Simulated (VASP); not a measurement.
Set up this calculation in VASP 6.6.1, as the native input.

```
Task                   : electric field gradients
Functional             : LDA
Potentials or basis    : VASP PAW LDA potentials, release 64 (Sc_sv, Pd_sv_GW)
Cutoff                 : 470 eV
k mesh                 : 9 × 9 × 9
Occupations            : fermi-dirac, width 0.05 eV
Spin                   : no spin polarisation
Dipole correction      : no
Further INCAR settings : ALGO = Normal; EDIFF = 1e-08; NBANDS = 22
```

The structure of ScPd lies in POSCAR:

```
ScPd
1.0
    3.2830000000      0.0000000000      0.0000000000
    0.0000000000      3.2830000000      0.0000000000
    0.0000000000      0.0000000000      3.2830000000
Sc Pd
1 1
Direct
    0.3950000000      0.3950000000      0.3950000000
    0.1050000000      0.1050000000      0.1050000000
```

This cell differs from its parent crystal: shortest bond scaled by 0.58.

The input as run:

INCAR

```
PREC     = Accurate       # precision mode
ENCUT    = 470            # plane-wave cutoff, eV
EDIFF    = 1E-8           # SCF threshold, eV
ISMEAR   = -1             # smearing method
SIGMA    = 0.05           # smearing width, eV
LREAL    = F              # projectors in reciprocal space
LASPH    = T              # aspherical terms in the spheres
NELM     = 120            # most SCF steps
ALGO     = Normal         # electronic algorithm
ISIF     = 2              # what is computed and relaxed
LWAVE    = F              # write WAVECAR
LCHARG   = F              # write CHGCAR
GGA      = CA             # functional
LEFG     = T            
NBANDS   = 22             # bands
GGA_COMPAT= F
```

KPOINTS

```
Automatic mesh
0
Gamma
  9 9 9
```

Potentials or basis: VASP PAW LDA potentials, release 64 (Sc_sv, Pd_sv_GW).

Launch:

```sh
$ cat potpaw_LDA.64/Sc_sv/POTCAR potpaw_LDA.64/Pd_sv_GW/POTCAR > POTCAR
$ mpirun -np 1 vasp_std > vasp.out
```

Results of the run:

```json
{
  "Pressure": "89.5 GPa",
  "Largest force": "33.089 eV/Å",
  "Band gap on the k mesh": "zero (an odd number of electrons rules out a gap without spin polarisation)",
  "Largest electric field gradient by atom": "Sc +39.4; Pd +114.6 V/Å²"
}
```

Caveat: the cell differs from its parent crystal (shortest bond scaled by 0.58); atoms lie so close that the PAW spheres overlap strongly, which falsifies energies and pressures; the cell stands under pressure; without QUAD_EFG the Cq values of the log hold for a quadrupole moment of 1 mb, not for the nuclei; forces of over 1 eV/Å act on the atoms, so gaps and moduli don't describe the material at rest.

Run time: 27 s on 1 thread of Intel(R) Xeon(R) Platinum 8488C (Sapphire Rapids), on a shared host, peak memory 0.19 GiB.
